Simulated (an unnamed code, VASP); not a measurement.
**BP in VASP and in the unnamed code**

Contents of POSCAR:

```
BP
1.0
    0.0000000000      2.2683154741      2.2683154741
    2.2683154741      0.0000000000      2.2683154741
    2.2683154741      2.2683154741      0.0000000000
B P
1 1
Direct
    0.0000000000      0.0000000000      0.0000000000
    0.2500000000      0.2500000000      0.2500000000
```

The input INCAR.step1:

```
SYSTEM = BP
PREC = Accurate ; ENCUT = 1000
EDIFF = 1E-5 ; ISMEAR = 0
SIGMA = 0.01 ; LREAL = .FALSE.
LASPH = .TRUE. ; NELM = 120
ALGO = Normal ; ISIF = 2
LWAVE = .TRUE. ; NBANDS = 11
GGA = PE ; GGA_COMPAT = .FALSE.
```

The input INCAR.step2:

```
SYSTEM = BP
PREC = Accurate ; ENCUT = 1000
EDIFF = 1E-6 ; ISMEAR = 0
SIGMA = 0.01 ; LREAL = .FALSE.
LASPH = .TRUE. ; NELM = 120
ALGO = Normal ; ISIF = 2
LWAVE = .FALSE. ; LCHARG = .TRUE.
GGA = PE ; LHFCALC = .TRUE.
AEXX = 1.0 ; ALDAC = 0.0
AGGAC = 0.0 ; PRECFOCK = Normal
LELF = .TRUE. ; LVHAR = .TRUE.
NBANDS = 11 ; ISTART = 1
GGA_COMPAT = .FALSE.
```

File KPOINTS:

```
regular mesh
0
G
  6 6 6
  0 0 0
```

Input for the unnamed code:

```yaml
crystal:
  lattice:
    - [0.0, 2.2683154741, 2.2683154741]
    - [2.2683154741, 0.0, 2.2683154741]
    - [2.2683154741, 2.2683154741, 0.0]
  atoms:
    - { symbol: B, position: [0.0, 0.0, 0.0] }
    - { symbol: P, position: [0.25, 0.25, 0.25] }
kpoints:
  mp_grid: { grid: [6, 6, 6] }
  band_path:
    path:
      - [0.0, 0.0, 0.0]
      - [-0.5, -0.5, 0.0]
      - [-0.375, -0.375, 0.25]
      - [-0.375, 0.0, 0.375]
      - [0.0, 0.0, 0.5]
      - [-0.5, -0.25, 0.25]
      - [0.0, 0.414062, 0.414062]
    npoints: 1
hamiltonian:
  xc: hf
scf:
  occupations: { method: fixed }
  n_extra_bands: 4
output:
  forces: true
  stress: true
  eigenvalues: true
```

Alike in both runs: task single point; functional HF; k mesh 6 × 6 × 6; no spin polarisation.

|  | VASP | unnamed code |
| --- | --- | --- |
| version | VASP 6.6.1 | unnamed code |
| potentials or method | VASP PAW PBE potentials, release 64 (B_h, P) | plane waves, PAW |
| plane-wave cutoff (eV) | 1000 | 420 |
| occupations | gaussian, width 0.01 eV | fixed |
| valence electrons in the cell | 8 | 8 |

|  | VASP | unnamed code | unnamed code less VASP |
| --- | --- | --- | --- |
| gap on the k mesh at the Fermi level (eV) | 8.09 | 7.99 | -0.097 |

VASP's potentials were made for PBE, not for HF. The unnamed code's warnings: stress exchange threshold loose, stress scf threshold loose.

Cost of the runs:

- unnamed code: 18 s of wall time on 2 threads of an Arm Neoverse V1, started by `dft run input.yaml --threads 2 --pin off --max-ram 2211MiB --backend cpu --events-out ev --progress --plain --runs-dir out`.

Each run was timed once on a shared host, so it is rough. A run may also have computed things that aren't shown. The unnamed code was a development build. These times show the scale of the cost.
